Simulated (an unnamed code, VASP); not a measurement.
# One calculation of InSe, two programs

```
CELL_PARAMETERS angstrom
4.07682 0.00000 0.00000
-2.03841 3.53063 0.00000
0.00000 0.00000 17.04212
ATOMIC_POSITIONS crystal
In 0.33333 0.66667 0.16764
In 0.66667 0.33333 0.66764
In 0.33333 0.66667 0.33236
In 0.66667 0.33333 0.83236
Se 0.33333 0.66667 0.59332
Se 0.66667 0.33333 0.09332
Se 0.33333 0.66667 0.90668
Se 0.66667 0.33333 0.40668
```

Change from the starting cell: volume scaled by 1.02, ions relaxed.

Alike in both runs: functional PBE; k mesh 13 × 13 × 3; occupations fermi-dirac, width 0.05 eV; no spin polarisation.

The unnamed code relaxed the structure, and its values are those at the end. VASP's run is a single point on that final structure, the one shown.

```csv
,VASP,unnamed code
version,VASP 6.6.1,unnamed code
potentials or method,"VASP PAW PBE potentials, release 64 (In_d, Se)","plane-wave PAW, scalar-relativistic"
plane-wave cutoff (eV),520,420
valence electrons in the cell,76,116
```

VASP gave:

```
pressure (GPa)                     : 0.8
rms of the force components (eV/Å) : 0.008
```

Problem. Which values does the unnamed code return?

Solution. Pressure (GPa): 0.8; rms of the force components (eV/Å): 0.002.

VASP's potentials hold 76 valence electrons a cell and the unnamed code's 116, so a difference there can come from the potentials and not from the codes. The unnamed code's warnings: stress scf threshold loose.

Time and hardware:

- unnamed code: 67 s of wall time on 1 thread of an Intel Xeon 6975P-C (Granite Rapids), started by `dft run input.yaml --threads 1 --pin off --max-ram 3072MiB --backend cpu --events-out ev --progress --plain --runs-dir out`.

Each time is that of a single run on a host shared with other jobs, which can slow it. The unnamed code's time covers its whole relaxation, of 3 steps. The unnamed code was a development build.
